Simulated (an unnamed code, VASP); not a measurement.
ZrAl3N4: VASP beside the unnamed code

```
CELL_PARAMETERS angstrom
2.98784 0.00000 0.00000
0.00000 2.98784 0.00000
0.00000 0.00000 8.35102
ATOMIC_POSITIONS crystal
Zr 0.00000 0.00000 0.00000
Al 0.50000 0.50000 0.26567
Al 0.00000 0.00000 0.50000
Al 0.50000 0.50000 0.73433
N 0.00000 0.00000 0.26905
N 0.50000 0.50000 0.50000
N 0.00000 0.00000 0.73095
N 0.50000 0.50000 0.00000
```

Alike in both runs: functional LDA; k mesh 12 × 12 × 6; occupations gaussian, width 0.1 eV; no spin polarisation.

The unnamed code relaxed the structure, and its values are those at the end. VASP's run is a single point on that final structure, the one shown.

```csv
,VASP,unnamed code
version,VASP 6.6.1,unnamed code
potentials or method,"VASP PAW LDA potentials, release 64 (Zr_sv, Al, N)","scalar-relativistic, plane waves, PAW"
plane-wave cutoff (eV),600,420
valence electrons in the cell,41,41
```

|  | VASP | unnamed code | unnamed code less VASP |
| --- | --- | --- | --- |
| gap on the k mesh at the Fermi level (eV) | none | none | - |
| pressure (GPa) | 0.5 | 0.0 | -0.53 |
| rms of the force components (eV/Å) | 0.008 | 0.001 | -0.0072 |

LDA's correlation is that of Perdew and Zunger in VASP and of Perdew and Wang (1992) in the unnamed code. A gap of «none» marks a metal or a gap that the smearing closes.

Cost of the runs:

|  | VASP | unnamed code |
| --- | --- | --- |
| wall time | not given | 64 s |
| run on | 1 core | 1 thread |
| processor | virtual AMD Turin | Intel Xeon 6975P-C (Granite Rapids) |
| launch command | `mpirun -np 1 vasp_std > vasp.out` | `dft run input.yaml --threads 1 --pin off --max-ram 2560MiB --backend cpu --events-out ev --progress --plain --runs-dir out` |

Each time is that of a single run on a host shared with other jobs, which can slow it. The unnamed code's time covers its whole relaxation, of 8 steps. The unnamed code was a development build.
